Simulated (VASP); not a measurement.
# V2Cr in VASP: single point with PBE

Aim: the single point of V2Cr with PBE.

Everything below comes from runs of VASP 6.6.1. Logs are shortened: lines on timing, memory, paths and dates and some standing lists are left out, and cuts for length are marked.

### Step 1. The cell of the first run

The cell holds a slab with vacuum, 3 atoms: a = 2.997 Å, b = 2.997 Å, c = 18.997 Å, α = 90.00°, β = 90.00°, γ = 90.00°.

### Step 2. Single point, PBE

Contents of INCAR:

```
SYSTEM = V2Cr
PREC = Accurate
ENCUT = 400
EDIFF = 1E-6
ISMEAR = -1
SIGMA = 0.05
LREAL = .FALSE.
LASPH = .TRUE.
NELM = 120
ALGO = Normal
ISIF = 2
LWAVE = .FALSE.
LCHARG = .TRUE.
LDIPOL = .TRUE.
IDIPOL = 3
DIPOL = 0.5 0.5 0.500
GGA = PE
LELF = .TRUE.
LVHAR = .TRUE.
LVACPOTAV = .TRUE.
NBANDS = 26
GGA_COMPAT = .FALSE.
NELMDL = -8
```

Contents of KPOINTS:

```
Automatic mesh
0
G
  11 11 1
  0 0 0
```

Contents of POSCAR:

```
V2Cr
1.0
    2.9970992482      0.0000000000      0.0000000000
    0.0000000000      2.9970992482      0.0000000000
    0.0000000000      0.0000000000     18.9971000000
Cr V
1 2
Direct
    0.0000000000      0.0000000000      0.4310457859
    0.5000000000      0.5000000000      0.4999999976
    0.0000000000      0.0000000000      0.5689542165
```

Potentials or basis: VASP PAW PBE potentials, release 64 (Cr_pv, V_sv).

Run with:

```console
> cat potpaw_PBE.64/Cr_pv/POTCAR potpaw_PBE.64/V_sv/POTCAR > POTCAR
> mpirun -np 1 vasp_std > vasp.out
```

OUTCAR:

```text
SYSTEM = V2Cr
   PREC = Accurate
   ENCUT = 400
   EDIFF = 1E-6
   ISMEAR = -1
   LREAL = .FALSE.
   LASPH = .TRUE.
   NELM = 120
   ISIF = 2
   GGA = PE
   NELMDL = -8

 ion  position               nearest neighbor table
   1  0.000  0.000  0.431-   2 2.49   2 2.49   2 2.49   2 2.49   3 2.62
   2  0.500  0.500  0.500-   1 2.49   1 2.49   1 2.49   1 2.49   3 2.49   3 2.49   3 2.49   3 2.49

   3  0.000  0.000  0.569-   2 2.49   2 2.49   2 2.49   2 2.49   1 2.62

  LATTYP: Found a simple tetragonal cell.
 ALAT       =     2.9970992482
 C/A-ratio  =     6.3384954674

  Lattice vectors:

 A1 = (   2.9970992482,   0.0000000000,   0.0000000000)
 A2 = (   0.0000000000,   2.9970992482,   0.0000000000)
 A3 = (   0.0000000000,   0.0000000000,  18.9971000000)

Analysis of symmetry for initial positions (statically):
=====================================================================
 Subroutine PRICEL returns:
 Original cell was already a primitive cell.

 Routine SETGRP: Setting up the symmetry group for a
 simple tetragonal supercell.

 Subroutine GETGRP returns: Found  8 space group operations
 (whereof  8 operations were pure point group operations)
 out of a pool of 16 trial point group operations.

The static configuration has the point symmetry C_4v.

Analysis of symmetry for dynamics (positions and initial velocities):
=====================================================================
 Subroutine PRICEL returns:
 Original cell was already a primitive cell.

 Routine SETGRP: Setting up the symmetry group for a
 simple tetragonal supercell.

 Subroutine GETGRP returns: Found  8 space group operations
 (whereof  8 operations were pure point group operations)
 out of a pool of 16 trial point group operations.

The dynamic configuration has the point symmetry C_4v.

 Subroutine INISYM returns: Found  8 space group operations
 (whereof  8 operations are pure point group operations),
 and found     1 'primitive' translations

----------------------------------------------------------------------------------------

                                     Primitive cell

  volume of cell :     170.6434

  direct lattice vectors                    reciprocal lattice vectors
     2.997099248  0.000000000  0.000000000     0.333655951  0.000000000  0.000000000
     0.000000000  2.997099248  0.000000000     0.000000000  0.333655951  0.000000000
     0.000000000  0.000000000 18.997100000     0.000000000  0.000000000  0.052639613

  length of vectors
     2.997099248  2.997099248 18.997100000     0.333655951  0.333655951  0.052639613

  position of ions in fractional coordinates (direct lattice)
     0.000000000  0.000000000  0.431045786
     0.500000000  0.500000000  0.499999998
     0.000000000  0.000000000  0.568954217

  ion indices of the primitive-cell ions
   primitive index   ion index
                 1           1
                 2           2
                 3           3

----------------------------------------------------------------------------------------

 KPOINTS: Automatic mesh

Automatic generation of k-mesh.
 Grid dimensions read from file:
 generate k-points for:   11   11    1

 Generating k-lattice:

  Cartesian coordinates                     Fractional coordinates (reciprocal lattice)
     0.030332359  0.000000000  0.000000000     0.090909091  0.000000000  0.000000000
     0.000000000  0.030332359  0.000000000     0.000000000  0.090909091  0.000000000
     0.000000000  0.000000000  0.052639613     0.000000000  0.000000000  1.000000000

  Length of vectors
     0.030332359  0.030332359  0.052639613

  Shift w.r.t. Gamma in fractional coordinates (k-lattice)
     0.000000000  0.000000000  0.000000000

 Subroutine IBZKPT returns following result:
 ===========================================

 Found     21 irreducible k-points:

 Following reciprocal coordinates:
            Coordinates               Weight
  0.000000  0.000000  0.000000      1.000000
  0.090909  0.000000  0.000000      4.000000
  0.181818  0.000000  0.000000      4.000000
  0.272727  0.000000  0.000000      4.000000
  0.363636  0.000000  0.000000      4.000000
  0.454545  0.000000  0.000000      4.000000
[... 13 lines left out ...]
  0.454545  0.363636  0.000000      8.000000
  0.454545  0.454545  0.000000      4.000000
   k-points           NKPTS =     21   k-points in BZ     NKDIM =     21   number of bands    NBANDS=     26
   number of dos      NEDOS =    301   number of ions     NIONS =      3
   total plane-waves  NPLWV =  50400
   dimension x,y,z NGX =    20 NGY =   20 NGZ =  126
   dimension x,y,z NGXF=    40 NGYF=   40 NGZF=  252
   ions per type =               1   2
   NGX,Y,Z   is equivalent  to a cutoff of  11.09, 11.09, 11.03 a.u.
   NGXF,Y,Z  is equivalent  to a cutoff of  22.19, 22.19, 22.05 a.u.
 SYSTEM =  V2Cr
   PREC   = accura    normal or accurate (medium, high low for compatibility)
   ISTART =      0    job   : 0-new  1-cont  2-samecut
   ICHARG =      2    charge: 1-file 2-atom 10-const
   ISPIN  =      1    spin polarized calculation?
   LNONCOLLINEAR =      F non collinear calculations
   LSORBIT =      F    spin-orbit coupling
   LASPH  =      T    aspherical Exc in radial PAW
   ENCUT  =  400.0 eV  29.40 Ry    5.42 a.u.   4.89  4.89 30.98*2*pi/ulx,y,z
   NELM   =    120;   NELMIN=  2; NELMDL= -8     # of ELM steps
   EDIFF  = 0.1E-05   stopping-criterion for ELM
   LREAL  =      F    real-space projection
   EDIFFG = 0.1E-04   stopping-criterion for IOM
   NSW    =      0    number of steps for IOM
   IBRION =     -1    ionic relax: 0-MD 1-quasi-New 2-CG
   NFREE  =      0    steps in history (QN), initial steepest desc. (CG)
   ISIF   =      2    stress and relaxation
   ISYM   =      2    0-nonsym 1-usesym 2-fastsym
   POTIM  = 0.5000    time-step for ionic-motion
   TEBEG  =    0.0;   TEEND  =   0.0 temperature during run
   PSTRESS=    0.0 pullay stress
   NELECT =      38.0000    total number of electrons
   NUPDOWN=      -1.0000    fix difference up-down
   EMIN   =  10.00;   EMAX   =-10.00  energy-range for DOS
   EFERMI =   0.00;   METHOD = LEGACY
   ISMEAR =    -1;   SIGMA  =   0.05  broadening in eV -4-tet -1-fermi 0-gaus
   EFERMI_NEDOS =   21; number of points for ismear=-14 and -15
   IALGO  =     38    algorithm
   IMIX   =      4    mixing-type and parameters
     AMIX     =   0.40;   BMIX     =  1.00
     AMIX_MAG =   1.60;   BMIX_MAG =  1.00
  volume/ion in A,a.u.               =      56.88       383.85
  Fermi-wavevector in a.u.,A,eV,Ry     =   0.992292  1.875160 13.396888  0.984644
  Thomas-Fermi vector in A             =   2.124094
   LORBIT       =      0    0 simple, 1 ext, 2 COOP (PROOUT), +10 PAW based schemes
   GGA     = PE    functional components
   LHFCALC =     F    Hartree Fock is set to
   AEXX    =    0.0000 exact exchange contribution
   IVDW    =     0    specifies the selected vdW correction
   LEPSILON=     F    determine dielectric tensor
   LRPA    =     F    only Hartree local field effects (RPA)
 non-spin polarized calculation
  energy-cutoff  :      400.00
  volume of cell :      170.64
 maximum number of plane-waves:      3118
 NGX is ok and might be reduce to    20
   NGX =  9   NGY =  9   NGZ = 61

 dipolmoment           0.000000      0.000000      0.000131 electrons x Angstroem

 number of electron      38.0000028 magnetization

 dipolmoment           0.000000      0.000000     -0.009571 electrons x Angstroem

 Free energy of the ion-electron system (eV)
  ---------------------------------------------------
  ext. energy  EPLUGINS =         0.00000000
  ---------------------------------------------------
  free energy    TOTEN  =       -24.19811679 eV

  energy without entropy =      -24.15956811  energy(sigma->0) =      -24.17884245

 E-fermi :  -0.3983     XC(G=0):  -4.1593

 val. band max:       -0.4105448352   @ k =   0.0000   0.0000   0.0000
 cond. band min:      -0.3774596969   @ k =   0.1818   0.1818   0.0000
 fundamental gap:      0.0330851383
 Fermi energy:        -0.3983098286

 k-point     1 :       0.0000    0.0000    0.0000
  band No.  band energies     occupation
      1     -64.7729      2.00000
      2     -64.2098      2.00000
      3     -43.4608      2.00000
      4     -43.2434      2.00000
      5     -43.2434      2.00000
      6     -38.7650      2.00000
[... 18 lines left out ...]
     25       1.1159      0.00000
     26       1.5992      0.00000

 k-point     2 :       0.0909    0.0000    0.0000
  band No.  band energies     occupation
      1     -64.7693      2.00000
      2     -64.2110      2.00000
      3     -43.4608      2.00000
      4     -43.2512      2.00000
      5     -43.2423      2.00000
      6     -38.7706      2.00000
[... 18 lines left out ...]
     25       1.1777      0.00000
     26       1.5448      0.00000

 k-point     3 :       0.1818    0.0000    0.0000
  band No.  band energies     occupation
      1     -64.7595      2.00000
      2     -64.2144      2.00000
      3     -43.4607      2.00000
      4     -43.2720      2.00000
      5     -43.2394      2.00000
      6     -38.7871      2.00000
[... 18 lines left out ...]
     25       1.2359      0.00000
     26       1.5008      0.00000

 k-point     4 :       0.2727    0.0000    0.0000
  band No.  band energies     occupation
      1     -64.7467      2.00000
      2     -64.2192      2.00000
      3     -43.4608      2.00000
      4     -43.2994      2.00000
      5     -43.2356      2.00000
      6     -38.8116      2.00000
[... 18 lines left out ...]
     25       1.2397      0.00000
     26       1.4857      0.00000
[... 409 lines left out ...]
      1     -64.7166      2.00000
      2     -64.2145      2.00000
      3     -43.4485      2.00000
      4     -43.3206      2.00000
      5     -43.3177      2.00000
      6     -38.8030      2.00000
[... 18 lines left out ...]
     25       1.5806      0.00000
     26       1.7197      0.00000

 k-point    20 :       0.4545    0.3636    0.0000
  band No.  band energies     occupation
      1     -64.7133      2.00000
      2     -64.2129      2.00000
      3     -43.4463      2.00000
      4     -43.3353      2.00000
      5     -43.3183      2.00000
      6     -38.8053      2.00000
[... 18 lines left out ...]
     25       1.5532      0.00000
     26       1.6421      0.00000

 k-point    21 :       0.4545    0.4545    0.0000
  band No.  band energies     occupation
      1     -64.7108      2.00000
      2     -64.2103      2.00000
      3     -43.4434      2.00000
      4     -43.3349      2.00000
      5     -43.3344      2.00000
      6     -38.8088      2.00000
[... 18 lines left out ...]
     25       1.6387      0.00000
     26       1.9189      0.00000

------------------------ aborting loop because EDIFF is reached ----------------------------------------

  FORCE on cell =-STRESS in cart. coord.  units (eV):
  Direction    XX          YY          ZZ          XY          YZ          ZX
  --------------------------------------------------------------------------------------
  -------------------------------------------------------------------------------------
  Total       -3.5989556     -3.5989556     -1.7681454      0.0000000      0.0000000      0.0000000
  in kB      -33.7907255    -33.7907255    -16.6011813      0.0000000      0.0000000      0.0000000
  external PRESSURE =     -28.0608774 kB  Pullay stress =       0.0000000 kB

 VOLUME and BASIS-vectors are now :
 -----------------------------------------------------------------------------
  energy-cutoff  :      400.00
  volume of cell :      170.64
      direct lattice vectors                 reciprocal lattice vectors
     2.997099248  0.000000000  0.000000000     0.333655951  0.000000000  0.000000000
     0.000000000  2.997099248  0.000000000     0.000000000  0.333655951  0.000000000
     0.000000000  0.000000000 18.997100000     0.000000000  0.000000000  0.052639613

 POSITION                                       TOTAL-FORCE (eV/Angst)
 -----------------------------------------------------------------------------------
      0.00000      0.00000      8.18862         0.000000     -0.000000      0.984440
      1.49855      1.49855      9.49855        -0.000000      0.000000     -0.922757
      0.00000      0.00000     10.80848         0.000000      0.000000     -0.061683
 -----------------------------------------------------------------------------------
    total drift:                               -0.000000      0.000000      0.000610

  FREE ENERGIE OF THE ION-ELECTRON SYSTEM (eV)
  ---------------------------------------------------
  free  energy   TOTEN  =       -24.1981167893 eV

  energy  without entropy=      -24.1595681116  energy(sigma->0) =      -24.17884245

 vacuum level on the upper side and lower side of the slab         3.243         3.436
```

Run time: 2.7 min. Hardware: 1 thread of Intel Xeon 8481C, shared host; peak memory 0.24 GiB.

What came out:

| Quantity | Value |
| --- | --- |
| Free energy | -24.1981 eV |
| Largest force | 0.984 eV/Å |
| Band gap on the k mesh | zero (bands 19 and 20 overlap by 0.78 eV) |

Forces on the atoms (eV/Å):
```
Cr   0.000  0.000  0.984
V    0.000  0.000 -0.923
V    0.000  0.000 -0.062
```

Caveat: the run has no spin polarisation. Spin polarisation is off, so any magnetic state and its effect on volume and gap are missing.

The gap in the log of VASP goes by the Fermi energy; the results here count the filled bands.